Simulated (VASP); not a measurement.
A run of VASP 6.6.1 is set up as follows.

INCAR

```
SYSTEM = CdTe
ALGO = Normal
EDIFF = 1E-6
ENCUT = 520
GGA = PS
ISIF = 2
ISMEAR = -1
LASPH = .TRUE.
LCHARG = .FALSE.
LREAL = .FALSE.
LWAVE = .FALSE.
NBANDS = 26
NELM = 80
PREC = Accurate
SIGMA = 0.05
```

KPOINTS

```
k-points
0
G
  9 9 6
  0 0 0
```

File POSCAR:

```
CdTe
1.0
    3.0039851800     -3.0327168200      0.0000000000
    3.0039851800      3.0327168200      0.0000000000
    0.0000000000      0.0000000000      6.0906520000
Cd Te
2 2
Direct
    0.2770300000      0.7229700000      0.7500000000
    0.7229700000      0.2770300000      0.2500000000
    0.7661370000      0.2338630000      0.7500000000
    0.2338630000      0.7661370000      0.2500000000
```

Potentials or basis: VASP PAW PBE potentials, release 64 (Cd, Te).

Command:

```sh
$ cat potpaw_PBE.64/Cd/POTCAR potpaw_PBE.64/Te/POTCAR > POTCAR
$ mpirun -np 1 vasp_std > vasp.out
```

Task: Predict the band gap on the k mesh.

Result: Zero (bands 18 and 19 overlap by 1.29 eV).

Task: Predict the largest force.

Result: 0.082 eV/Å.

Task: Predict the pressure.

Result: -1.2 GPa.

Forces in eV/Å, atoms in the order of the input:
```
Cd   0.000  0.082  0.000
Cd   0.000 -0.082  0.000
Te   0.000  0.009  0.000
Te   0.000 -0.009  0.000
```

Caveat: the cell differs from its parent crystal (equal xx and yy strain of -2 %); the PAW data sets were made with another functional, which shifts forces and pressure a little; spin-orbit coupling is left out, which moves the levels of the heavy elements.

Cost: the PBEsol single point behind this (4 atoms in its input) needed 1.7 min of wall time on one MPI rank of Intel Xeon 6975P-C (Granite Rapids). The host was shared, so the time is rough.
